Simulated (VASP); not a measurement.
# MgI2 (C2/m) in VASP: single point with HSE06

Aim: the single point of MgI2 with HSE06.

Everything below comes from runs of VASP 6.6.1. Logs are shortened: lines on timing, memory, paths and dates and some standing lists are left out, and cuts for length are marked.

## (1) The cell of the first run

Symmetry: C2/m, No. 12, monoclinic system. The conventional cell has a = 7.201 Å, b = 4.393 Å, c = 6.873 Å, α = 90.00°, β = 90.00°, γ = 90.00°. Mg (site symmetry 2/m) has 6 I at 2.90 to 2.99 Å within 3.8 Å. Within 3.8 Å of I (site symmetry m) lie 3 Mg at 2.90 to 2.99 Å.

## (2) Single point, HSE06 (uniaxial x strain +5.7%)

POSCAR reads:

```
MgI2
1.0
    4.3929270632      0.0000000000      0.0000000000
   -2.1964635316      3.6002521375      0.0000000000
    0.0000000000      0.0000000000      6.8733251562
Mg I
1 2
Direct
    0.0000000000      0.0000000000      0.0000000000
    0.3327795647      0.6655591294      0.2378096679
    0.6672204353      0.3344408706      0.7621903321
```

INCAR.step1 reads:

```
  PREC = Accurate
  ENCUT = 520
  EDIFF = 1E-5
  ISMEAR = 0
  SIGMA = 0.01
  LREAL = F
  LASPH = T
  NELM = 60
  ALGO = Normal
  ISIF = 2
  LWAVE = T
  LCHARG = F
  GGA = PE
  NBANDS = 15
  KPAR = 4
```

INCAR.step2 reads:

```
  PREC = Accurate
  ENCUT = 520
  EDIFF = 1E-7
  ISMEAR = 0
  SIGMA = 0.01
  LREAL = F
  LASPH = T
  NELM = 60
  ALGO = Normal
  ISIF = 2
  LWAVE = F
  LCHARG = F
  GGA = PE
  LHFCALC = T
  HFSCREEN = 0.2079
  PRECFOCK = Normal
  ISTART = 1
  NBANDS = 15
  KPAR = 4
```

KPOINTS reads:

```
Automatic mesh
0
Gamma
  6 6 4
```

Potentials or basis: VASP PAW PBE potentials, release 64 (Mg, I).

On the command line:

```
> cat potpaw_PBE.64/Mg/POTCAR potpaw_PBE.64/I/POTCAR > POTCAR
> cp INCAR.step1 INCAR
> mpirun -np 4 vasp_std > vasp.out
> cp INCAR.step2 INCAR
> mpirun -np 4 vasp_std > vasp.out
```

OUTCAR:

```text
PREC = Accurate
   ENCUT = 520
   EDIFF = 1E-7
   ISMEAR = 0
   LREAL = F
   LASPH = T
   NELM = 60
   ISIF = 2
   GGA = PE
   LHFCALC = T
   HFSCREEN = 0.2079
   PRECFOCK = Normal
   ISTART = 1

 ion  position               nearest neighbor table
   1  0.000  0.000  0.000-   2 2.90   3 2.90   3 2.99   2 2.99   3 2.99   2 2.99
   2  0.333  0.666  0.238-   1 2.90   1 2.99   1 2.99
   3  0.667  0.334  0.762-   1 2.90   1 2.99   1 2.99

  Warning from LATTYP: Monoclinic adjustment (A1->A3, A2->A1, A3->A2)!
  LATTYP: Found a base centered orthorhombic cell.
 ALAT       =     4.3929270632
 B/A-ratio  =     1.6391130951
 C/A-ratio  =     1.5646344811

  Lattice vectors:

 A1 = (   2.1964635316,  -3.6002521375,   0.0000000000)
 A2 = (   2.1964635316,   3.6002521375,   0.0000000000)
 A3 = (   0.0000000000,   0.0000000000,   6.8733251562)

Analysis of symmetry for initial positions (statically):
=====================================================================
 Subroutine PRICEL returns:
 Original cell was already a primitive cell.

 Routine SETGRP: Setting up the symmetry group for a
 base centered orthorhombic supercell.

 Subroutine GETGRP returns: Found  4 space group operations
 (whereof  4 operations were pure point group operations)
 out of a pool of  8 trial point group operations.

The static configuration has the point symmetry C_2h.

Analysis of symmetry for dynamics (positions and initial velocities):
=====================================================================
 Subroutine PRICEL returns:
 Original cell was already a primitive cell.

 Routine SETGRP: Setting up the symmetry group for a
 base centered orthorhombic supercell.

 Subroutine GETGRP returns: Found  4 space group operations
 (whereof  4 operations were pure point group operations)
 out of a pool of  8 trial point group operations.

The dynamic configuration has the point symmetry C_2h.

 Subroutine INISYM returns: Found  4 space group operations
 (whereof  4 operations are pure point group operations),
 and found     1 'primitive' translations

----------------------------------------------------------------------------------------

                                     Primitive cell

  volume of cell :     108.7061

  direct lattice vectors                    reciprocal lattice vectors
     4.392927063  0.000000000  0.000000000     0.227638653  0.138879162  0.000000000
    -2.196463532  3.600252138  0.000000000     0.000000000  0.277758324  0.000000000
     0.000000000  0.000000000  6.873325156     0.000000000  0.000000000  0.145489989

  length of vectors
     4.392927063  4.217376851  6.873325156     0.266658542  0.277758324  0.145489989

  position of ions in fractional coordinates (direct lattice)
     0.000000000  0.000000000  0.000000000
     0.332779565  0.665559129  0.237809668
     0.667220435  0.334440871  0.762190332

  ion indices of the primitive-cell ions
   primitive index   ion index
                 1           1
                 2           2
                 3           3

----------------------------------------------------------------------------------------

 KPOINTS: Automatic mesh

Automatic generation of k-mesh.
 Grid dimensions read from file:
 generate k-points for:    6    6    4

 Generating k-lattice:

  Cartesian coordinates                     Fractional coordinates (reciprocal lattice)
     0.037939776  0.023146527  0.000000000     0.166666667  0.000000000  0.000000000
     0.000000000  0.046293054  0.000000000     0.000000000  0.166666667  0.000000000
     0.000000000  0.000000000  0.036372497     0.000000000  0.000000000  0.250000000

  Length of vectors
     0.044443090  0.046293054  0.036372497

  Shift w.r.t. Gamma in fractional coordinates (k-lattice)
     0.000000000  0.000000000  0.000000000

 Subroutine IBZKPT returns following result:
 ===========================================

 Found     47 irreducible k-points:

 Following reciprocal coordinates:
            Coordinates               Weight
  0.000000  0.000000  0.000000      1.000000
  0.166667 -0.000000  0.000000      4.000000
  0.333333  0.000000  0.000000      4.000000
  0.500000  0.000000  0.000000      2.000000
  0.000000  0.166667  0.000000      2.000000
  0.166667  0.166667  0.000000      4.000000
[... 16 lines left out ...]
 -0.166667 -0.166667  0.250000      4.000000
  0.333333  0.166667  0.250000      4.000000
 [... further k-points ...]
   k-points           NKPTS =     47   k-points in BZ     NKDIM =    144   number of bands    NBANDS=     15
   number of dos      NEDOS =    301   number of ions     NIONS =      3
   total plane-waves  NPLWV =  62208
   dimension x,y,z NGX =    36 NGY =   32 NGZ =   54
   dimension x,y,z NGXF=    72 NGYF=   64 NGZF=  108
   ions per type =               1   2
   NGX,Y,Z   is equivalent  to a cutoff of  13.62, 12.61, 13.06 a.u.
   NGXF,Y,Z  is equivalent  to a cutoff of  27.25, 25.23, 26.12 a.u.
 SYSTEM =  unknown system
   PREC   = accura    normal or accurate (medium, high low for compatibility)
   ISTART =      1    job   : 0-new  1-cont  2-samecut
   ICHARG =      0    charge: 1-file 2-atom 10-const
   ISPIN  =      1    spin polarized calculation?
   LNONCOLLINEAR =      F non collinear calculations
   LSORBIT =      F    spin-orbit coupling
   LASPH  =      T    aspherical Exc in radial PAW
   ENCUT  =  520.0 eV  38.22 Ry    6.18 a.u.   8.17  7.84 12.78*2*pi/ulx,y,z
   NELM   =     60;   NELMIN=  2; NELMDL=  0     # of ELM steps
   EDIFF  = 0.1E-06   stopping-criterion for ELM
   LREAL  =      F    real-space projection
   EDIFFG = 0.1E-05   stopping-criterion for IOM
   NSW    =      0    number of steps for IOM
   IBRION =     -1    ionic relax: 0-MD 1-quasi-New 2-CG
   NFREE  =      0    steps in history (QN), initial steepest desc. (CG)
   ISIF   =      2    stress and relaxation
   ISYM   =      3    0-nonsym 1-usesym 2-fastsym
   POTIM  = 0.5000    time-step for ionic-motion
   TEBEG  =    0.0;   TEEND  =   0.0 temperature during run
   PSTRESS=    0.0 pullay stress
   NELECT =      16.0000    total number of electrons
   NUPDOWN=      -1.0000    fix difference up-down
   EMIN   =  10.00;   EMAX   =-10.00  energy-range for DOS
   EFERMI =   0.00;   METHOD = LEGACY
   ISMEAR =     0;   SIGMA  =   0.01  broadening in eV -4-tet -1-fermi 0-gaus
   EFERMI_NEDOS =   21; number of points for ismear=-14 and -15
   IALGO  =     38    algorithm
   IMIX   =      1    mixing-type and parameters
     AMIX     =   0.40;   BMIX     =  1.00
     AMIX_MAG =   1.60;   BMIX_MAG =  1.00
  volume/ion in A,a.u.               =      36.24       244.53
  Fermi-wavevector in a.u.,A,eV,Ry     =   0.864364  1.633412 10.165265  0.747126
  Thomas-Fermi vector in A             =   1.982450
   LORBIT       =      0    0 simple, 1 ext, 2 COOP (PROOUT), +10 PAW based schemes
   GGA     = PE    functional components
   LHFCALC =     T    Hartree Fock is set to
   PRECFOCK=normal    Normal, Fast or Accurate (Low or Medium for compatibility)
   ENCUT4O =  -1.0   cutoff for four orbital integrals eV
   NKREDX  =     1    reduce k-point grid by
   NKREDY  =     1    reduce k-point grid by
   NKREDZ  =     1    reduce k-point grid by
   AEXX    =    0.2500 exact exchange contribution
   HFSCREEN=    0.2079 screening length (either q_TF or 0.3 A-1)
   HFSCREENC=   0.2079 screening length for correlation (either q_TF or 0.3 A-1)
   ENCUTFOCK=  -1.0 apply spherical cutoff to Coloumb kernel
   IVDW    =     0    specifies the selected vdW correction
   LEPSILON=     F    determine dielectric tensor
   LRPA    =     F    only Hartree local field effects (RPA)
 non-spin polarized calculation
 Gauss-broadening in eV      SIGMA  =   0.01
  energy-cutoff  :      520.00
  volume of cell :      108.71
 maximum number of plane-waves:      2962
 NGX is ok and might be reduce to    36

 number of electron      16.0000000 magnetization

 Free energy of the ion-electron system (eV)
  ---------------------------------------------------
  ext. energy  EPLUGINS =         0.00000000
  ---------------------------------------------------
  free energy    TOTEN  =        -9.16402773 eV

  energy without entropy =       -9.16402773  energy(sigma->0) =       -9.16402773

 E-fermi :   1.3478     XC(G=0):  -6.6807

 val. band max:        1.2562128957   @ k =   0.0000   0.0000   0.0000
 cond. band min:       5.3684663096   @ k =   0.0000   0.5000   0.2500
 fundamental gap:      4.1122534139
 Fermi energy:         1.3477584600

 k-point     1 :       0.0000    0.0000    0.0000
  band No.  band energies     occupation
      1     -11.7990      2.00000
      2     -11.0348      2.00000
      3      -2.3769      2.00000
      4       0.4376      2.00000
      5       0.6156      2.00000
      6       0.8641      2.00000
      7       0.9789      2.00000
      8       1.2562      2.00000
      9       5.5341      0.00000
     10       6.6607      0.00000
     11       8.4001      0.00000
     12       8.9962      0.00000
     13       9.8589      0.00000
     14       9.9488      0.00000
     15      10.5841      0.00000

 k-point     2 :       0.1667   -0.0000    0.0000
  band No.  band energies     occupation
      1     -11.6679      2.00000
      2     -10.9807      2.00000
      3      -2.2041      2.00000
      4      -0.4403      2.00000
      5       0.1683      2.00000
      6       0.2926      2.00000
      7       0.9356      2.00000
      8       1.1361      2.00000
      9       6.3988      0.00000
     10       7.3796      0.00000
     11       8.0665      0.00000
     12       9.2041      0.00000
     13       9.3393      0.00000
     14      10.1896      0.00000
     15      10.7537      0.00000
[... 365 lines left out ...]
      3      -2.0066      2.00000
      4      -1.1585      2.00000
      5      -0.6893      2.00000
      6       0.0923      2.00000
      7       0.3549      2.00000
      8       0.7874      2.00000
      9       6.5461      0.00000
     10       7.9166      0.00000
     11       8.4068      0.00000
     12       8.8999      0.00000
     13       9.3170      0.00000
     14       9.6580      0.00000
     15      10.8472      0.00000

 k-point    24 :       0.3333    0.1667    0.2500
  band No.  band energies     occupation
      1     -11.1025      2.00000
      2     -10.9023      2.00000
      3      -2.3584      2.00000
      4      -1.7939      2.00000
      5      -0.7411      2.00000
      6      -0.4421      2.00000
      7       0.2190      2.00000
      8       0.6294      2.00000
      9       6.2774      0.00000
     10       7.9613      0.00000
     11       8.5521      0.00000
     12       9.0720      0.00000
     13       9.5139      0.00000
     14      10.3165      0.00000
     15      11.4731      0.00000

 [... further k-points ...]

------------------------ aborting loop because EDIFF is reached ----------------------------------------

  FORCE on cell =-STRESS in cart. coord.  units (eV):
  Direction    XX          YY          ZZ          XY          YZ          ZX
  --------------------------------------------------------------------------------------
  -------------------------------------------------------------------------------------
  Total       -1.3121440     -0.3661294      0.0706142      0.0000000     -0.0082085      0.0000000
  in kB      -19.3391902     -5.3962419      1.0407558      0.0000000     -0.1209813      0.0000000
  external PRESSURE =      -7.8982254 kB  Pullay stress =       0.0000000 kB

 VOLUME and BASIS-vectors are now :
 -----------------------------------------------------------------------------
  energy-cutoff  :      520.00
  volume of cell :      108.71
      direct lattice vectors                 reciprocal lattice vectors
     4.392927063  0.000000000  0.000000000     0.227638653  0.138879162  0.000000000
    -2.196463532  3.600252138  0.000000000     0.000000000  0.277758324  0.000000000
     0.000000000  0.000000000  6.873325156     0.000000000  0.000000000  0.145489989

 POSITION                                       TOTAL-FORCE (eV/Angst)
 -----------------------------------------------------------------------------------
      0.00000      0.00000      0.00000        -0.000000      0.000000      0.000000
     -0.00000      2.39618      1.63454         0.000000     -0.008878     -0.130220
      2.19646      1.20407      5.23878        -0.000000      0.008878      0.130220
 -----------------------------------------------------------------------------------
    total drift:                               -0.000000      0.000000     -0.000000

  FREE ENERGIE OF THE ION-ELECTRON SYSTEM (eV)
  ---------------------------------------------------
  free  energy   TOTEN  =        -9.1640277320 eV

  energy  without entropy=       -9.1640277320  energy(sigma->0) =       -9.16402773
```

It took 64 min on 4 MPI ranks of Intel Xeon Platinum 8175M at 2.50GHz (Skylake/Cascade Lake), shared host; peak memory 0.45 GiB.

Results:

- Free energy: -9.1640 eV
- Pressure: -0.8 GPa
- Largest force: 0.131 eV/Å
- Band gap on the k mesh: 4.11 eV (least direct gap 4.28 eV)

Forces in eV/Å, atoms in the order of the input:
```
Mg   0.000  0.000  0.000
I    0.000 -0.009 -0.130
I    0.000  0.009  0.130
```

Caveat: the cell differs from its parent crystal (uniaxial x strain +5.7%); the PAW data sets were made with another functional, which shifts forces and pressure a little; spin-orbit coupling is left out, which moves the levels of the heavy elements; this functional lacks dispersion, which binds layers or chains, so the pressure and a relaxed spacing across them are unreliable.
